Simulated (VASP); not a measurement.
# Cs3W (Pm-3m) in VASP: relaxation of cell and atoms with PBE

Aim: the relaxation of cell and atoms of Cs3W with PBE.

Program: VASP 6.6.1. These are calculated values, not measurements. Logs are shortened: lines on timing, memory, paths and dates and some standing lists are left out, and cuts for length are marked.

### Step 1. The cell of the first run

The structure is cubic, space group Pm-3m (No. 221). The conventional cell has a = 5.301 Å, b = 5.301 Å, c = 5.301 Å, α = 90.00°, β = 90.00°, γ = 90.00°. Within 4.9 Å of Cs (site symmetry 4/mmm) lie 8 Cs at 3.75 Å and 4 W at 3.75 Å. W (site symmetry m-3m) has 12 Cs at 3.75 Å within 4.9 Å.

### Step 2. Relaxation of cell and atoms, PBE

Contents of INCAR:

```
ALGO     = Fast           # electronic algorithm
EDIFF    = 1E-6           # SCF threshold, eV
EDIFFG   = -0.01          # ionic threshold
ENCUT    = 600            # plane-wave cutoff, eV
GGA      = PE             # functional
IBRION   = 2              # ionic algorithm
ISIF     = 3              # what is computed and relaxed
ISMEAR   = 0              # smearing method
LASPH    = T              # aspherical terms in the spheres
LCHARG   = F              # write CHGCAR
LREAL    = F              # projectors in reciprocal space
LWAVE    = F              # write WAVECAR
NELM     = 60             # most SCF steps
NSW      = 100            # ionic steps
PREC     = Accurate       # precision mode
SIGMA    = 0.1            # smearing width, eV
```

Contents of KPOINTS:

```
k-points
0
Gamma
  10 10 10
```

Contents of POSCAR:

```
Cs3W
1.0
    5.3006897351      0.0000000000      0.0000000000
    0.0000000000      5.3006897351      0.0000000000
    0.0000000000      0.0000000000      5.3006897351
Cs W
3 1
Direct
    0.0000000000      0.5000000000      0.5000000000
    0.5000000000      0.0000000000      0.5000000000
    0.5000000000      0.5000000000      0.0000000000
    0.0000000000      0.0000000000      0.0000000000
```

Potentials or basis: VASP PAW PBE potentials, release 64 (Cs_sv, W_sv).

Launch:

```
$ cat potpaw_PBE.64/Cs_sv/POTCAR potpaw_PBE.64/W_sv/POTCAR > POTCAR
$ mpirun -np 1 vasp_std > vasp.out
```

OUTCAR:

```text
EDIFF = 1E-6
   EDIFFG = -0.01
   ENCUT = 600
   GGA = PE
   IBRION = 2
   ISIF = 3
   ISMEAR = 0
   LASPH = T
   LREAL = F
   NELM = 60
   NSW = 100
   PREC = Accurate

 ion  position               nearest neighbor table
   1  0.000  0.500  0.500-
   2  0.500  0.000  0.500-
   3  0.500  0.500  0.000-
   4  0.000  0.000  0.000-

  LATTYP: Found a simple cubic cell.
 ALAT       =     5.3006897351

  Lattice vectors:

 A1 = (   5.3006897351,   0.0000000000,   0.0000000000)
 A2 = (   0.0000000000,   5.3006897351,   0.0000000000)
 A3 = (   0.0000000000,   0.0000000000,   5.3006897351)

Analysis of symmetry for initial positions (statically):
=====================================================================
 Subroutine PRICEL returns:
 Original cell was already a primitive cell.

 Routine SETGRP: Setting up the symmetry group for a
 simple cubic supercell.

 Subroutine GETGRP returns: Found 48 space group operations
 (whereof 48 operations were pure point group operations)
 out of a pool of 48 trial point group operations.

The static configuration has the point symmetry O_h .

Analysis of symmetry for dynamics (positions and initial velocities):
=====================================================================
 Subroutine PRICEL returns:
 Original cell was already a primitive cell.

 Routine SETGRP: Setting up the symmetry group for a
 simple cubic supercell.

 Subroutine GETGRP returns: Found 48 space group operations
 (whereof 48 operations were pure point group operations)
 out of a pool of 48 trial point group operations.

The dynamic configuration has the point symmetry O_h .

 Subroutine INISYM returns: Found 48 space group operations
 (whereof 48 operations are pure point group operations),
 and found     1 'primitive' translations

----------------------------------------------------------------------------------------

                                     Primitive cell

  volume of cell :     148.9351

  direct lattice vectors                    reciprocal lattice vectors
     5.300689735  0.000000000  0.000000000     0.188654694  0.000000000  0.000000000
     0.000000000  5.300689735  0.000000000     0.000000000  0.188654694  0.000000000
     0.000000000  0.000000000  5.300689735     0.000000000  0.000000000  0.188654694

  length of vectors
     5.300689735  5.300689735  5.300689735     0.188654694  0.188654694  0.188654694

  position of ions in fractional coordinates (direct lattice)
     0.000000000  0.500000000  0.500000000
     0.500000000  0.000000000  0.500000000
     0.500000000  0.500000000  0.000000000
     0.000000000  0.000000000  0.000000000

  ion indices of the primitive-cell ions
   primitive index   ion index
                 1           1
                 2           2
                 3           3
                 4           4

----------------------------------------------------------------------------------------

 KPOINTS: k-points

Automatic generation of k-mesh.
 Grid dimensions read from file:
 generate k-points for:   10   10   10

 Generating k-lattice:

  Cartesian coordinates                     Fractional coordinates (reciprocal lattice)
     0.018865469  0.000000000  0.000000000     0.100000000  0.000000000  0.000000000
     0.000000000  0.018865469  0.000000000     0.000000000  0.100000000  0.000000000
     0.000000000  0.000000000  0.018865469     0.000000000  0.000000000  0.100000000

  Length of vectors
     0.018865469  0.018865469  0.018865469

  Shift w.r.t. Gamma in fractional coordinates (k-lattice)
     0.000000000  0.000000000  0.000000000

 Subroutine IBZKPT returns following result:
 ===========================================

 Found     56 irreducible k-points:

 Following reciprocal coordinates:
            Coordinates               Weight
  0.000000  0.000000  0.000000      1.000000
  0.100000  0.000000  0.000000      6.000000
  0.200000  0.000000  0.000000      6.000000
  0.300000  0.000000  0.000000      6.000000
  0.400000  0.000000  0.000000      6.000000
  0.500000  0.000000  0.000000      3.000000
[... 16 lines left out ...]
  0.200000  0.100000  0.100000     24.000000
  0.300000  0.100000  0.100000     24.000000
 [... further k-points ...]
   k-points           NKPTS =     56   k-points in BZ     NKDIM =     56   number of bands    NBANDS=     24
   number of dos      NEDOS =    301   number of ions     NIONS =      4
   total plane-waves  NPLWV =  74088
   dimension x,y,z NGX =    42 NGY =   42 NGZ =   42
   dimension x,y,z NGXF=    84 NGYF=   84 NGZF=   84
   ions per type =               3   1
   NGX,Y,Z   is equivalent  to a cutoff of  13.17, 13.17, 13.17 a.u.
   NGXF,Y,Z  is equivalent  to a cutoff of  26.34, 26.34, 26.34 a.u.
 SYSTEM =  unknown system
   PREC   = accura    normal or accurate (medium, high low for compatibility)
   ISTART =      0    job   : 0-new  1-cont  2-samecut
   ICHARG =      2    charge: 1-file 2-atom 10-const
   ISPIN  =      1    spin polarized calculation?
   LNONCOLLINEAR =      F non collinear calculations
   LSORBIT =      F    spin-orbit coupling
   LASPH  =      T    aspherical Exc in radial PAW
   ENCUT  =  600.0 eV  44.10 Ry    6.64 a.u.  10.59 10.59 10.59*2*pi/ulx,y,z
   NELM   =     60;   NELMIN=  2; NELMDL= -5     # of ELM steps
   EDIFF  = 0.1E-05   stopping-criterion for ELM
   LREAL  =      F    real-space projection
   EDIFFG = -.1E-01   stopping-criterion for IOM
   NSW    =    100    number of steps for IOM
   IBRION =      2    ionic relax: 0-MD 1-quasi-New 2-CG
   NFREE  =      1    steps in history (QN), initial steepest desc. (CG)
   ISIF   =      3    stress and relaxation
   ISYM   =      2    0-nonsym 1-usesym 2-fastsym
   POTIM  = 0.5000    time-step for ionic-motion
   TEBEG  =    0.0;   TEEND  =   0.0 temperature during run
   PSTRESS=    0.0 pullay stress
   NELECT =      41.0000    total number of electrons
   NUPDOWN=      -1.0000    fix difference up-down
   EMIN   =  10.00;   EMAX   =-10.00  energy-range for DOS
   EFERMI =   0.00;   METHOD = LEGACY
   ISMEAR =     0;   SIGMA  =   0.10  broadening in eV -4-tet -1-fermi 0-gaus
   EFERMI_NEDOS =   21; number of points for ismear=-14 and -15
   IALGO  =     68    algorithm
   IMIX   =      4    mixing-type and parameters
     AMIX     =   0.40;   BMIX     =  1.00
     AMIX_MAG =   1.60;   BMIX_MAG =  1.00
  volume/ion in A,a.u.               =      37.23       251.27
  Fermi-wavevector in a.u.,A,eV,Ry     =   1.064969  2.012500 15.431177  1.134159
  Thomas-Fermi vector in A             =   2.200505
   LORBIT       =      0    0 simple, 1 ext, 2 COOP (PROOUT), +10 PAW based schemes
   GGA     = PE    functional components
   LHFCALC =     F    Hartree Fock is set to
   AEXX    =    0.0000 exact exchange contribution
   IVDW    =     0    specifies the selected vdW correction
   LEPSILON=     F    determine dielectric tensor
   LRPA    =     F    only Hartree local field effects (RPA)
 conjugate gradient relaxation of ions
 non-spin polarized calculation
 RMM-DIIS sequential band-by-band and
 Gauss-broadening in eV      SIGMA  =   0.10
  energy-cutoff  :      600.00
  volume of cell :      148.94
 maximum number of plane-waves:      4990
   NGX = 21   NGY = 21   NGZ = 21

--------------------------------------- Ionic step        1  -------------------------------------------

 number of electron      40.9999997 magnetization

 Free energy of the ion-electron system (eV)
  ---------------------------------------------------
  ext. energy  EPLUGINS =         0.00000000
  ---------------------------------------------------
  free energy    TOTEN  =        -7.22068664 eV

  energy without entropy =       -7.17285349  energy(sigma->0) =       -7.19677006

 E-fermi :   4.1945     XC(G=0):  -9.2285

 val. band max:        4.1918469845   @ k =   0.5000   0.3000   0.1000
 cond. band min:       4.2005449681   @ k =   0.5000   0.3000   0.2000
 fundamental gap:      0.0086979836
 Fermi energy:         4.1945195324

 k-point     1 :       0.0000    0.0000    0.0000
  band No.  band energies     occupation
      1     -69.4053      2.00000
      2     -33.5987      2.00000
      3     -33.5987      2.00000
      4     -33.5987      2.00000
      5     -19.2224      2.00000
      6     -18.6551      2.00000
[... 16 lines left out ...]
     23       3.4692      2.00000
     24       6.4421      0.00000
[... 757 lines left out ...]
 POSITION                                       TOTAL-FORCE (eV/Angst)
 -----------------------------------------------------------------------------------
     -0.00000      2.85109      2.85109         0.000000      0.000000      0.000000
      2.85109      0.00000      2.85109        -0.000000     -0.000000      0.000000
      2.85109      2.85109     -0.00000        -0.000000      0.000000      0.000000
      0.00000      0.00000      0.00000        -0.000000      0.000000      0.000000
 -----------------------------------------------------------------------------------
    total drift:                                0.000000     -0.000000     -0.000000

  FREE ENERGIE OF THE ION-ELECTRON SYSTEM (eV)
  ---------------------------------------------------
  free  energy   TOTEN  =        -7.4449234754 eV

  energy  without entropy=       -7.3664617911  energy(sigma->0) =       -7.40569263

--------------------------------------- Ionic step        5  -------------------------------------------

 number of electron      41.0000010 magnetization

 Free energy of the ion-electron system (eV)
  ---------------------------------------------------
  ext. energy  EPLUGINS =         0.00000000
  ---------------------------------------------------
  free energy    TOTEN  =        -7.44553136 eV

  energy without entropy =       -7.36461522  energy(sigma->0) =       -7.40507329

 E-fermi :   2.9082     XC(G=0):  -8.2242

 val. band max:        2.9079088025   @ k =   0.5000   0.3000   0.0000
 cond. band min:       2.9111485827   @ k =   0.3000   0.3000   0.1000
 fundamental gap:      0.0032397803
 Fermi energy:         2.9082138822

 k-point     1 :       0.0000    0.0000    0.0000
  band No.  band energies     occupation
      1     -70.8178      2.00000
      2     -34.9976      2.00000
      3     -34.9976      2.00000
      4     -34.9976      2.00000
      5     -20.3406      2.00000
      6     -20.0835      2.00000
[... 16 lines left out ...]
     23       2.5264      2.00000
     24       5.0705      0.00000
[... 643 lines left out ...]
 POSITION                                       TOTAL-FORCE (eV/Angst)
 -----------------------------------------------------------------------------------
     -0.00000      2.86372      2.86372         0.000000      0.000000      0.000000
      2.86372      0.00000      2.86372        -0.000000     -0.000000      0.000000
      2.86372      2.86372     -0.00000        -0.000000      0.000000      0.000000
      0.00000      0.00000      0.00000        -0.000000      0.000000      0.000000
 -----------------------------------------------------------------------------------
    total drift:                                0.000000     -0.000000     -0.000000

  FREE ENERGIE OF THE ION-ELECTRON SYSTEM (eV)
  ---------------------------------------------------
  free  energy   TOTEN  =        -7.4455313628 eV

  energy  without entropy=       -7.3646152243  energy(sigma->0) =       -7.40507329

 reached required accuracy - stopping structural energy minimisation
```

It took 45 min on 1 thread of Intel Xeon 8259CL, shared host; peak memory 0.43 GiB.

What came out:

```yaml
Free_energy: -7.4455 eV
Relaxed_volume: 46.97 Å³/atom
Relaxed_cell: a = 5.727 Å, b = 5.727 Å, c = 5.727 Å, α = 90.00°, β = 90.00°, γ = 90.00°
Space_group_after_relaxing_to_0.1_Å: Pm-3m (No. 221)
Energy_gained_by_relaxing: 56.2 meV/atom
Ionic_steps: 5
Pressure_after_relaxing: 0.0 GPa
Band_gap_on_the_k_mesh: zero (an odd number of electrons rules out a gap without spin polarisation)
```

The path:
| step | energy change (eV) | largest force (eV/Å) | pressure (GPa) | volume (Å³) |
| --- | --- | --- | --- | --- |
| 1 | 0.0000 | 0.0000 | 2.42 | 148.94 |
| 2 | -0.1388 | 0.0000 | 1.24 | 161.41 |
| 3 | -0.2147 | 0.0000 | 0.34 | 177.81 |
| 4 | -0.2242 | 0.0000 | 0.08 | 185.41 |
| 5 | -0.2248 | 0.0000 | 0.00 | 187.88 |

Final structure:
```
CELL_PARAMETERS angstrom
5.72744 0.00000 0.00000
0.00000 5.72744 0.00000
0.00000 0.00000 5.72744
ATOMIC_POSITIONS crystal
Cs 0.00000 0.50000 0.50000
Cs 0.50000 0.00000 0.50000
Cs 0.50000 0.50000 0.00000
W 0.00000 0.00000 0.00000
```

Caveat: the volume moved by over 15 % at a fixed basis, so the end points are rough; spin-orbit coupling is left out, which moves the levels of the heavy elements.
